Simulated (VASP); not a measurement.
# ZnO (P1) in VASP: notebook, part 2 of 2

VASP 6.6.1.

## (5) Single point, PBE

File INCAR:

```
SYSTEM = ZnO
  PREC = Accurate
  ENCUT = 520
  EDIFF = 1E-6
  ISMEAR = 0
  SIGMA = 0.02
  LREAL = .False.
  LASPH = .True.
  NELM = 100
  ALGO = Normal
  ISIF = 2
  LWAVE = .False.
  LCHARG = .False.
  GGA = PE
  NBANDS = 46
```

File KPOINTS:

```
regular mesh
0
Gamma
  4 4 6
  0 0 0
```

File POSCAR:

```
ZnO
1.0
    5.5539546584     -0.0503760360      0.0235822991
   -0.0503760360      5.5467280848      0.0265082227
    0.0139281413      0.0156562458      3.2233220933
Zn O
4 4
Direct
    0.1733351307      0.1899589949      0.5041649851
    0.8086977962      0.8148778227      0.5152137959
    0.7029577823      0.3202943207     -0.0051786393
    0.3209361304      0.6690044796      0.0256401343
    0.8133852284      0.1758602060      0.4796137894
    0.2091628896      0.8178268878      0.4975737415
    0.6754096999      0.6901926661     -0.0273025093
    0.3115893208      0.2971266851     -0.0065755443
```

Potentials or basis: VASP PAW PBE potentials, release 64 (Zn, O).

Started as:

```
> cat potpaw_PBE.64/Zn/POTCAR potpaw_PBE.64/O/POTCAR > POTCAR
> mpirun -np 1 vasp_std > vasp.out
```

OUTCAR:

```text
SYSTEM = ZnO
   PREC = Accurate
   ENCUT = 520
   EDIFF = 1E-6
   ISMEAR = 0
   LREAL = .False.
   LASPH = .True.
   NELM = 100
   ISIF = 2
   GGA = PE

 ion  position               nearest neighbor table
   1  0.173  0.190  0.504-   8 1.86   8 1.90   5 2.00   6 2.08   2 2.88
   2  0.809  0.815  0.515-   7 1.77   5 2.00   7 2.03   6 2.22   1 2.88
   3  0.703  0.320  0.995-   5 1.86   5 1.95   7 2.06   8 2.18   4 2.90
   4  0.321  0.669  0.026-   6 1.85   7 1.98   6 1.99   8 2.07   3 2.90
   5  0.813  0.176  0.480-   3 1.86   3 1.95   1 2.00   2 2.00
   6  0.209  0.818  0.498-   4 1.85   4 1.99   1 2.08   2 2.22
   7  0.675  0.690  0.973-   2 1.77   4 1.98   2 2.03   3 2.06
   8  0.312  0.297  0.993-   1 1.86   1 1.90   4 2.07   3 2.18

  LATTYP: Found a triclinic cell.
 ALAT       =     5.5470201800
 B/A-ratio  =     1.4279040726
 C/A-ratio  =     0.5811030252
 COS(alpha) =     0.0007443012
 COS(beta)  =     0.0095962983
 COS(gamma) =     0.7130407823

  Lattice vectors:

 A1 = (  -0.0503760360,   5.5467280848,   0.0265082227)
 A2 = (  -5.6043306944,   5.5971041208,   0.0029259236)
 A3 = (   0.0139281413,   0.0156562458,   3.2233220933)

Analysis of symmetry for initial positions (statically):
=====================================================================
 Subroutine PRICEL returns:
 Original cell was already a primitive cell.

 Routine SETGRP: Setting up the symmetry group for a
 triclinic supercell.

 Subroutine GETGRP returns: Found  1 space group operations
 (whereof  1 operations were pure point group operations)
 out of a pool of  2 trial point group operations.

The static configuration has the point symmetry C_1 .

Analysis of symmetry for dynamics (positions and initial velocities):
=====================================================================
 Subroutine PRICEL returns:
 Original cell was already a primitive cell.

 Routine SETGRP: Setting up the symmetry group for a
 triclinic supercell.

 Subroutine GETGRP returns: Found  1 space group operations
[... 140 lines left out ...]
   GGA     = PE    functional components
   LHFCALC =     F    Hartree Fock is set to
   AEXX    =    0.0000 exact exchange contribution
   IVDW    =     0    specifies the selected vdW correction
   LEPSILON=     F    determine dielectric tensor
   LRPA    =     F    only Hartree local field effects (RPA)
 non-spin polarized calculation
 Gauss-broadening in eV      SIGMA  =   0.02
  energy-cutoff  :      520.00
  volume of cell :       99.29
 maximum number of plane-waves:      2703
 NGX is ok and might be reduce to    42
   NGX = 21   NGY = 21   NGZ = 11

 number of electron      72.0000013 magnetization

 Free energy of the ion-electron system (eV)
  ---------------------------------------------------
  ext. energy  EPLUGINS =         0.00000000
  ---------------------------------------------------
  free energy    TOTEN  =       -34.82556322 eV

  energy without entropy =      -34.82556322  energy(sigma->0) =      -34.82556322

 E-fermi :   1.2496     XC(G=0): -10.6228

 val. band max:        1.0871355114   @ k =   0.0000   0.0000   0.0000
 cond. band min:       1.7829443370   @ k =   0.0000   0.0000   0.0000
 fundamental gap:      0.6958088255
 Fermi energy:         1.2496063660

 k-point     1 :       0.0000    0.0000    0.0000
  band No.  band energies     occupation
      1     -17.3465      2.00000
      2     -16.8314      2.00000
      3     -16.4095      2.00000
      4     -15.9047      2.00000
      5      -5.5854      2.00000
      6      -5.4078      2.00000
[... 1165 lines left out ...]
     45      11.4594      0.00000
     46      11.8020      0.00000

 [... further k-points ...]

------------------------ aborting loop because EDIFF is reached ----------------------------------------

  FORCE on cell =-STRESS in cart. coord.  units (eV):
  Direction    XX          YY          ZZ          XY          YZ          ZX
  --------------------------------------------------------------------------------------
  -------------------------------------------------------------------------------------
  Total        2.4678145      2.4987005     10.1607919      0.8764812     -1.3342371     -1.8163036
  in kB       39.8230181     40.3214246    163.9642702     14.1437405    -21.5305278    -29.3096138
  external PRESSURE =      81.3695710 kB  Pullay stress =       0.0000000 kB

 VOLUME and BASIS-vectors are now :
 -----------------------------------------------------------------------------
  energy-cutoff  :      520.00
  volume of cell :       99.29
      direct lattice vectors                 reciprocal lattice vectors
     5.553954658 -0.050376036  0.023582299     0.180070089  0.001639174 -0.000786054
    -0.050376036  5.546728085  0.026508223     0.001639174  0.180305572 -0.000882859
     0.013928141  0.015656246  3.223322093    -0.001330900 -0.001494804  0.310251942

 POSITION                                       TOTAL-FORCE (eV/Angst)
 -----------------------------------------------------------------------------------
      0.96015      1.05281      1.63421         0.138017     -0.937620     -0.320805
      4.45760      4.48723      1.70137         1.433147      0.768985     -2.212718
      3.90192      1.75675      3.23170        -1.138240      0.443907     -0.650708
      1.74912      3.69502      0.10795        -0.329316     -0.217074     -1.041478
      4.51533      0.94198      1.56979         0.217903     -0.084090      0.644085
      1.12741      4.53352      1.63045        -1.419917      0.285926      0.995152
      3.72997      3.80952      3.16954         0.034025     -1.394439      2.273353
      1.72942      1.64794      3.21735         1.064382      1.134406      0.313120
 -----------------------------------------------------------------------------------
    total drift:                               -0.000256     -0.000782     -0.000812

  FREE ENERGIE OF THE ION-ELECTRON SYSTEM (eV)
  ---------------------------------------------------
  free  energy   TOTEN  =       -34.8255632198 eV

  energy  without entropy=      -34.8255632198  energy(sigma->0) =      -34.82556322
```

OSZICAR:

```text
N       E                     dE             d eps       ncg     rms          rms(c)
DAV:   1     0.769089368310E+03    0.76909E+03   -0.34887E+04  4798   0.226E+03
DAV:   2     0.823788948792E+02   -0.68671E+03   -0.64795E+03  4846   0.533E+02
DAV:   3    -0.355851604451E+02   -0.11796E+03   -0.11517E+03  5238   0.201E+02
DAV:   4    -0.416484559393E+02   -0.60633E+01   -0.60260E+01  5514   0.487E+01
DAV:   5    -0.417025747586E+02   -0.54119E-01   -0.54106E-01  5128   0.485E+00    0.222E+01
DAV:   6    -0.344062959176E+02    0.72963E+01   -0.19576E+01  7706   0.744E+01    0.132E+01
DAV:   7    -0.349191384625E+02   -0.51284E+00   -0.68769E+00  4856   0.198E+01    0.813E+00
DAV:   8    -0.349934973272E+02   -0.74359E-01   -0.18286E+00  7250   0.159E+01    0.291E+00
DAV:   9    -0.348162675438E+02    0.17723E+00   -0.49170E-01  7252   0.111E+01    0.628E-01
DAV:  10    -0.348244909608E+02   -0.82234E-02   -0.13904E-01  4904   0.225E+00    0.131E-01
DAV:  11    -0.348253421366E+02   -0.85118E-03   -0.29925E-03  5440   0.574E-01    0.663E-02
DAV:  12    -0.348255580487E+02   -0.21591E-03   -0.34437E-04  5916   0.527E-01    0.661E-02
DAV:  13    -0.348255683668E+02   -0.10318E-04   -0.12906E-04  5508   0.162E-01    0.387E-02
DAV:  14    -0.348255588230E+02    0.95439E-05   -0.47530E-05  6870   0.687E-02    0.167E-02
DAV:  15    -0.348255625489E+02   -0.37259E-05   -0.24429E-05  6272   0.533E-02    0.492E-03
DAV:  16    -0.348255632198E+02   -0.67096E-06   -0.68046E-06  5556   0.285E-02
   1 F= -.34825563E+02 E0= -.34825563E+02  d E =-.257185E-32
```

stdout:

```text
POSCAR found type information on POSCAR ZnO
 POSCAR found :  2 types and       8 ions
 scaLAPACK will be used
 LDA part: xc-table for (Slater+PW92), standard interpolation
 POSCAR, INCAR and KPOINTS ok, starting setup
 FFT: planning ... GRIDC
 FFT: planning ... GRID_SOFT
 FFT: planning ... GRID
 WAVECAR not read
 entering main loop
```

Wall time 5.7 min (1 thread of AMD EPYC 7R43 (Zen 3), shared host); peak memory 0.26 GiB.

What came out:

| Quantity | Value |
| --- | --- |
| Free energy | -34.8256 eV |
| Pressure | 8.1 GPa |
| Largest force | 2.746 eV/Å |
| Band gap on the k mesh | 0.70 eV, direct |

Forces in eV/Å, atoms in the order of the input:
```
Zn   0.138 -0.938 -0.321
Zn   1.433  0.769 -2.213
Zn  -1.138  0.444 -0.651
Zn  -0.329 -0.217 -1.041
O    0.218 -0.084  0.644
O   -1.420  0.286  0.995
O    0.034 -1.394  2.273
O    1.064  1.134  0.313
```

Caveat: forces of over 1 eV/Å act on the atoms, so gaps and moduli don't describe the material at rest. Expect the measured gap to be larger: semilocal functionals such as PBE lack the derivative discontinuity.

## (6) Single point, PBE (atoms moved at random and the cell strained at random)

File INCAR:

```
SYSTEM = ZnO
PREC = Accurate
ENCUT = 520
EDIFF = 1E-6
ISMEAR = 0
SIGMA = 0.02
LREAL = .FALSE.
LASPH = .TRUE.
NELM = 100
ALGO = Normal
ISIF = 2
LWAVE = .FALSE.
LCHARG = .TRUE.
GGA = PE
LELF = .TRUE.
LVHAR = .TRUE.
NBANDS = 46
```

File KPOINTS:

```
Automatic mesh
0
G
  4 4 8
  0 0 0
```

POSCAR is that of step 5.

Potentials or basis: VASP PAW PBE potentials, release 64 (Zn, O).

Started as:

```
> cat potpaw_PBE.64/Zn/POTCAR potpaw_PBE.64/O/POTCAR > POTCAR
> mpirun -np 1 vasp_std > vasp.out
```

Wall time 7.8 min (1 thread of AMD EPYC 7R43 (Zen 3), shared host); peak memory 0.3 GiB.

Results (log left out):

| Item | Value |
| --- | --- |
| Free energy | -34.8270 eV |
| Pressure | 8.1 GPa |
| Largest force | 2.746 eV/Å |
| Band gap on the k mesh | 0.70 eV, direct |

Forces on the atoms (eV/Å):
```
Zn   0.138 -0.938 -0.321
Zn   1.433  0.769 -2.213
Zn  -1.138  0.444 -0.651
Zn  -0.329 -0.217 -1.042
O    0.218 -0.084  0.645
O   -1.420  0.286  0.996
O    0.034 -1.395  2.274
O    1.065  1.135  0.314
```

Stress tensor (GPa, compression positive):
```
 3.99  1.41 -2.93
 1.41  4.04 -2.15
-2.93 -2.15 16.39
```

Levels at points of the mesh, in eV from the valence-band top:
```csv
k point,band 34,band 35,band 36,band 37,band 38,band 39
"(0.00, 0.00, 0.00)",-0.29,-0.15,0.00,0.70,5.08,5.11
"(0.50, 0.00, 0.00)",-0.62,-0.29,-0.14,2.84,3.27,5.85
"(0.00, 0.50, 0.00)",-0.50,-0.46,-0.31,2.91,3.20,5.98
"(0.50, 0.50, 0.00)",-0.80,-0.71,-0.57,3.89,4.16,4.27
"(0.00, 0.00, 0.50)",-1.78,-1.33,-1.14,5.53,5.56,7.63
"(0.50, 0.00, 0.50)",-1.53,-1.19,-0.91,5.32,6.03,6.10
"(0.00, 0.50, 0.50)",-1.54,-1.13,-0.95,5.31,6.05,6.14
"(0.50, 0.50, 0.50)",-1.40,-1.22,-0.93,5.22,5.26,5.52
```

Caveat: the cell differs from its parent crystal (atoms moved at random and the cell strained at random); forces of over 1 eV/Å act on the atoms, so gaps and moduli don't describe the material at rest.

## (7) The runs side by side

| k mesh | gap on the mesh (eV) | pressure (GPa) | largest force (eV/Å) |
| --- | --- | --- | --- |
| 1 × 1 × 1 | 0.33 | 16.7 | 3.58 |
| 1 × 1 × 2 | 0.66 | 5.8 | 2.84 |
| 2 × 2 × 4 | 0.69 | 8.1 | 2.75 |
| 4 × 4 × 6 | 0.70 | 8.1 | 2.75 |
| 4 × 4 × 8 | 0.70 | 8.1 | 2.75 |

Alike in all rows: task single point; level PBE; potentials or basis VASP PAW PBE potentials, release 64 (Zn, O); no spin polarisation; cell as given; cutoff (eV) 520; smearing gaussian 0.02 eV.

Caveats: some runs use coarse meshes; forces of over 1 eV/Å act on the atoms, so gaps and moduli don't describe the material at rest.

Absolute energies hang on the potentials; compare differences alone.
